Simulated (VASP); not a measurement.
Wanted: the native input for a VASP 6.6.1 run.

```
Task                   : single point
Functional             : PBE
Potentials or basis    : VASP PAW PBE potentials, release 64 (Nb_sv, Sn_d, Se)
Cutoff                 : 500 eV
k mesh                 : 5 × 5 × 5
Occupations            : gaussian, width 0.15 eV
Spin                   : no spin polarisation
Dipole correction      : no
Further INCAR settings : ALGO = Normal; EDIFF = 1e-06; NBANDS = 31
```

The structure of Nb2SnSe lies in POSCAR:

```
Nb2SnSe
1.0
   -1.5574966363      1.5574966363      8.2477569254
    1.5574966363     -1.5574966363      8.2477569254
    1.5574966363      1.5574966363     -8.2477569254
Nb Sn Se
2 1 1
Direct
    0.4016528039      0.4016528039      0.0000000000
    0.5983471961      0.5983471961      0.0000000000
    0.2500000000      0.7500000000      0.5000000000
    0.0000000000      0.0000000000      0.0000000000
```

The cell was generated, and may not be a known phase.

The input as run:

INCAR

```
SYSTEM = Nb2SnSe
PREC     = Accurate       ! precision mode
ENCUT    = 500            ! plane-wave cutoff, eV
EDIFF    = 1E-6           ! SCF threshold, eV
ISMEAR   = 0              ! smearing method
SIGMA    = 0.15           ! smearing width, eV
LREAL    = .False.        ! projectors in reciprocal space
LASPH    = .True.         ! aspherical terms in the spheres
NELM     = 120            ! most SCF steps
ALGO     = Normal         ! electronic algorithm
ISIF     = 2              ! what is computed and relaxed
LWAVE    = .False.        ! write WAVECAR
LCHARG   = .False.        ! write CHGCAR
GGA      = PE             ! functional
NBANDS   = 31             ! bands
GGA_COMPAT= .False.
```

KPOINTS

```
regular mesh
0
Gamma
  5 5 5
  0 0 0
```

Potentials or basis: VASP PAW PBE potentials, release 64 (Nb_sv, Sn_d, Se).

Launch:

```bash
$ cat potpaw_PBE.64/Nb_sv/POTCAR potpaw_PBE.64/Sn_d/POTCAR potpaw_PBE.64/Se/POTCAR > POTCAR
$ mpirun -np 1 vasp_std > vasp.out
```

It gave:

```
Pressure               : 0.3 GPa
Largest force          : 0.007 eV/Å
Band gap on the k mesh : zero (bands 23 and 24 overlap by 1.25 eV)
```

Caveat: the k points lie up to 0.41 Å⁻¹ apart, too coarse for converged energies and pressures of a metal; spin-orbit coupling is left out, which moves the levels of the heavy elements.

Run time: 7.4 min on 1 thread of Intel(R) Xeon(R) Processor (Emerald Rapids), with other jobs on the host, peak memory 0.55 GiB.
